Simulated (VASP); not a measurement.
Wanted: the native input for a VASP 6.6.1 run.

```yaml
Task: single point
Functional: r2SCAN
Potentials_or_basis: VASP PAW PBE potentials, release 64 (Al, Ni, H)
Cutoff: 520 eV
k_mesh: 10 × 7 × 1
Occupations: gaussian, width 0.1 eV
Spin: no spin polarisation
Dipole_correction: yes
Further_INCAR_settings: ALGO = Normal; EDIFF = 1e-06; NBANDS = 36
```

Al4Ni4H, a slab with vacuum:

```xyz
9
Lattice="2.8632 0.0000 0.0000 0.0000 4.0491 0.0000 0.0000 0.0000 25.0737" Properties=species:S:1:pos:R:3 pbc="T T T"
Al    0.0000    2.0246    8.5000
Al    0.0000    0.0000   10.5246
Al    0.0000    1.9793   12.5313
Al    0.0000    0.0196   14.6176
Ni    1.4316    0.0000    8.5000
Ni    1.4316    2.0246   10.5246
Ni    1.4316   -0.0590   12.5511
Ni    1.4316    2.0301   14.4801
H     1.4316    1.0229   15.6677
```

These files were run (other wordings do the same):

POSCAR

```
Al4Ni4H
1.0
    2.8631569649      0.0000000000      0.0000000000
    0.0000000000      4.0491154109      0.0000000000
    0.0000000000      0.0000000000     25.0736731164
Al Ni H
4 4 1
Direct
    0.0000000000      0.5000000000      0.3390009896
    0.0000000000      0.0000000000      0.4197453503
    0.0000000000      0.4888169808      0.4997783995
    0.0000000000      0.0048490083      0.5829874831
    0.5000000000      0.0000000000      0.3390009896
    0.5000000000      0.5000000000      0.4197453503
    0.5000000000     -0.0145708289      0.5005678268
    0.5000000000      0.5013706304      0.5775002533
    0.5000000000      0.2526301882      0.6248682347
```

INCAR.step1

```
SYSTEM = Al4Ni4H
PREC = Accurate
ENCUT = 520
ISMEAR = 0
SIGMA = 0.1
LREAL = .False.
LASPH = .True.
NELM = 80
LDIPOL = .True.
IDIPOL = 3
DIPOL = 0.5 0.5 0.478
NBANDS = 36
GGA = PE
ALGO = Normal
EDIFF = 1E-4
LWAVE = .True.
LCHARG = .False.
```

INCAR.step2

```
SYSTEM = Al4Ni4H
PREC = Accurate
ENCUT = 520
EDIFF = 1E-6
ISMEAR = 0
SIGMA = 0.1
LREAL = .False.
LASPH = .True.
NELM = 80
ALGO = Normal
ISIF = 2
LWAVE = .False.
LCHARG = .False.
LDIPOL = .True.
IDIPOL = 3
DIPOL = 0.5 0.5 0.478
METAGGA = R2SCAN
LMIXTAU = .True.
NBANDS = 36
ISTART = 1
```

KPOINTS

```
Automatic mesh
0
Gamma
  10 7 1
  0 0 0
```

Potentials or basis: VASP PAW PBE potentials, release 64 (Al, Ni, H).

Run with:

```bash
$ cat potpaw_PBE.64/Al/POTCAR potpaw_PBE.64/Ni/POTCAR potpaw_PBE.64/H/POTCAR > POTCAR
$ cp INCAR.step1 INCAR
$ mpirun -np 1 vasp_std > vasp.out
$ cp INCAR.step2 INCAR
$ mpirun -np 1 vasp_std > vasp.out
```

It gave:

```json
{"Largest force": "0.675 eV/Å", "Band gap on the k mesh": "zero (an odd number of electrons rules out a gap without spin polarisation)"}
```

Caveat: the PAW data sets were made with another functional, which shifts forces and pressure a little.

Wall time 18 min on 1 thread of Intel(R) Xeon(R) 6975P-C (Granite Rapids) (shared host), peak memory 0.51 GiB.
